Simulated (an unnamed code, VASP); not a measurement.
# InP in VASP and in the unnamed code

The input INCAR:

```
SYSTEM = InP
  PREC = Accurate
  ENCUT = 450
  EDIFF = 1E-7
  ISMEAR = 0
  SIGMA = 0.02
  LREAL = .False.
  LASPH = .True.
  NELM = 120
  ALGO = Normal
  ISIF = 2
  LWAVE = .False.
  LCHARG = .False.
  GGA = PS
  IBRION = 2
  NSW = 60
  EDIFFG = -0.002
  GGA_COMPAT = .False.
  NELMIN = 4
```

Contents of KPOINTS:

```
regular mesh
0
Gamma
  10 10 10
  0 0 0
```

File POSCAR:

```
InP
1.0
    0.0000000000      3.0332421439      2.8559646015
    3.0332421439      0.0000000000      2.8559646015
    3.0332421439      3.0332421439      0.0000000000
In P
1 1
Direct
    0.0000000000      0.0000000000      0.0000000000
    0.2500000000      0.2500000000      0.2500000000
```

Input for the unnamed code:

```yaml
crystal:
  lattice:
    - [0.0, 3.0332421439, 2.8559646015]
    - [3.0332421439, 0.0, 2.8559646015]
    - [3.0332421439, 3.0332421439, 0.0]
  atoms:
    - { symbol: In, position: [0.0, 0.0, 0.0] }
    - { symbol: P, position: [0.25, 0.25, 0.25] }
basis:
  ecutwfc: 600.0
kpoints:
  mp_grid: { grid: [10, 10, 10] }
hamiltonian:
  xc: pbesol
  pseudopotentials: { kind: paw }
scf:
  occupations: { method: gaussian, width: 0.02 }
output:
  forces: true
  stress: true
  eigenvalues: true
relax:
  adjacent_minimum: "off"
  f_tol: 0.002
  max_steps: 40
```

Change from the starting cell: strained cell.

Alike in both runs: task relaxation of the atoms; functional PBEsol; k mesh 10 × 10 × 10; occupations gaussian, width 0.02 eV; no spin polarisation.

|  | VASP | unnamed code |
| --- | --- | --- |
| version | VASP 6.6.1 | unnamed code |
| potentials or method | VASP PAW PBE potentials, release 64 (In_d, P) | scalar-relativistic, plane waves, PAW |
| plane-wave cutoff (eV) | 450 | 600 |
| valence electrons in the cell | 18 | 18 |

```tsv
	VASP	unnamed code	unnamed code less VASP
gap on the k mesh at the Fermi level, each at its own relaxed structure (eV)	0.20	0.20	+0.001
```

VASP's potentials were made for PBE, not for PBEsol. The unnamed code's warnings: stress scf threshold loose.

Noted on VASP's run: the relaxation stopped at its first step, so nothing moved.

Run times:

|  | VASP | unnamed code |
| --- | --- | --- |
| wall time | not given | 4 s |
| run on | 1 core | 4 threads |
| processor | Intel Xeon 8259CL | AMD EPYC 7R43 (Zen 3) |
| launch command | `mpirun -np 1 vasp_std > vasp.out` | `dft run input.yaml --threads 4 --pin off --max-ram 8192MiB --backend cpu --events-out ev --progress --plain --runs-dir out` |

Each time is that of a single run on a host shared with other jobs, which can slow it. The unnamed code's time covers its whole relaxation. The unnamed code was a development build. These times show the scale of the cost.
